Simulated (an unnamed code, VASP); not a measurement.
**HfZr2Se6 in VASP and in the unnamed code**

```
Zr Hf Se
1.0
     3.78972    0.00000    0.00000
    -1.89486    3.28199    0.00000
     0.00000    0.00000   20.81599
Zr Hf Se
2 1 6
Direct
  0.00000 0.00000 0.83443
  0.00000 0.00000 0.16557
  0.00000 0.00000 0.50000
  0.33333 0.66667 0.91067
  0.33333 0.66667 0.24180
  0.33333 0.66667 0.57535
  0.66667 0.33333 0.08933
  0.66667 0.33333 0.42465
  0.66667 0.33333 0.75820
```

Alike in both runs: functional PBE; k mesh 12 × 12 × 2; occupations gaussian, width 0.02 eV; no spin polarisation.

The unnamed code relaxed the structure, and its values are those at the end. VASP's run is a single point on that final structure, the one shown.

|  | VASP | unnamed code |
| --- | --- | --- |
| version | VASP 6.6.1 | unnamed code |
| potentials or method | VASP PAW PBE potentials, release 64 (Zr_sv, Hf_pv, Se) | scalar-relativistic, plane waves, PAW |
| plane-wave cutoff (eV) | 520 | 420 |
| valence electrons in the cell | 70 | 146 |

```tsv
	VASP	unnamed code	unnamed code less VASP
gap on the k mesh at the Fermi level (eV)	0.42	0.42	0.000
least direct gap on the mesh (eV)	1.11	1.11	+0.001
pressure (GPa)	0.0	0.0	+0.04
rms of the force components (eV/Å)	0.014	0.001	-0.0130
```

The functional is the same, so the differences come from potentials, cutoffs and numerics. VASP's potentials hold 70 valence electrons a cell and the unnamed code's 146, so a difference there can come from the potentials and not from the codes.

Spin-orbit coupling is off throughout.

How long it took:

- unnamed code: 9.7 min of wall time on 1 thread of an Intel Xeon at 2.7 GHz, started by `dft run input.yaml --threads 1 --pin off --max-ram 2560MiB --backend cpu --events-out ev --progress --plain --runs-dir out`.

Each time is that of a single run on a shared host, so it is rough. The unnamed code's time covers its whole relaxation, of 8 steps. The unnamed code was a development build. These times show the scale of the cost.
